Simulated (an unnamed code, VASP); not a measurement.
# One calculation of Si4Ni2Cl, two programs

File INCAR:

```
ALGO     = Normal         # electronic algorithm
DIPOL    = 0.5 0.5 0.322
EDIFF    = 1E-6           # SCF threshold, eV
ENCUT    = 520            # plane-wave cutoff, eV
GGA      = PE             # functional
IDIPOL   = 3            
ISIF     = 2              # what is computed and relaxed
ISMEAR   = 0              # smearing method
IVDW     = 12             # dispersion correction
LASPH    = T              # aspherical terms in the spheres
LCHARG   = F              # write CHGCAR
LDIPOL   = T            
LREAL    = F              # projectors in reciprocal space
LWAVE    = F              # write WAVECAR
NBANDS   = 30             # bands
NELM     = 80             # most SCF steps
PREC     = Accurate       # precision mode
SIGMA    = 0.1            # smearing width, eV
```

The input KPOINTS:

```
k-points
0
Gamma
  9 9 1
```

Contents of POSCAR:

```
Si4Ni2Cl
1.0
    3.8050033461      0.0000000000      0.0000000000
   -1.9025016731      3.2952295592      0.0000000000
    0.0000000000      0.0000000000     21.9577178808
Si Ni Cl
4 2 1
Direct
    0.0000000000      0.0000000000      0.1821682937
    0.3333333333      0.6666666667      0.2529127180
    0.6666666667      0.3333333333      0.3239192411
    0.0000000000      0.0000000000      0.3897362161
    0.6666666667      0.3333333333      0.2175405058
    0.3333333333      0.6666666667      0.3579573807
    0.3333333333      0.6666666667      0.5309166437
```

Input for the unnamed code:

```yaml
crystal:
  lattice:
    - [3.80500335, 0.0, 0.0]
    - [-1.902501675, 3.2952295626, 0.0]
    - [0.0, 0.0, 21.957717938]
  atoms:
    - { symbol: Si, position: [0.0, 0.0, 0.1821682932] }
    - { symbol: Ni, position: [0.6666666667, 0.3333333333, 0.2175405053] }
    - { symbol: Si, position: [0.3333333333, 0.6666666667, 0.2529127174] }
    - { symbol: Si, position: [0.6666666667, 0.3333333333, 0.3239192436] }
    - { symbol: Ni, position: [0.3333333333, 0.6666666667, 0.3579573843] }
    - { symbol: Si, position: [0.0, 0.0, 0.3897362177] }
    - { symbol: Cl, position: [0.3333333333, 0.6666666667, 0.5309166449] }
basis:
  ecutwfc: 420
kpoints:
  mp_grid: { grid: [9, 9, 1] }
hamiltonian:
  xc: pbe
  pseudopotentials: { kind: paw, paw: { folder: soft_1 } }
  dispersion: d3bj
scf:
  occupations: { method: gaussian, width: 0.1 }
output:
  forces: true
  eigenvalues: true
efield:
  axis: 3
  dipole_correction: true
  ramp_width: 0.04
```

Alike in both runs: task single point; functional PBE; dispersion D3(BJ); k mesh 9 × 9 × 1; occupations gaussian, width 0.1 eV; no spin polarisation.

```csv
,VASP,unnamed code
version,VASP 6.6.1,unnamed code
potentials or method,"VASP PAW PBE potentials, release 64 (Si, Ni, Cl)","scalar-relativistic, plane waves, PAW"
plane-wave cutoff (eV),520,420
valence electrons in the cell,43,59
```

```tsv
	VASP	unnamed code	unnamed code less VASP
gap on the k mesh at the Fermi level (eV)	none	none	-
rms of the force components (eV/Å)	0.279	0.280	+0.0006
```

A gap of «none» marks a metal or a gap that the smearing closes. VASP's potentials hold 43 valence electrons a cell and the unnamed code's 59, so a difference there can come from the potentials and not from the codes.

Cost of the runs:

- unnamed code: 16 s of wall time on 1 thread of an Arm Neoverse V1, started by `dft run input.yaml --threads 1 --pin off --max-ram 3072MiB --backend cpu --events-out ev --progress --plain --runs-dir out`.

Each time is that of a single run on a shared host, so it is rough. A time includes anything else that the run computed. The unnamed code was a development build. These times show the scale of the cost.
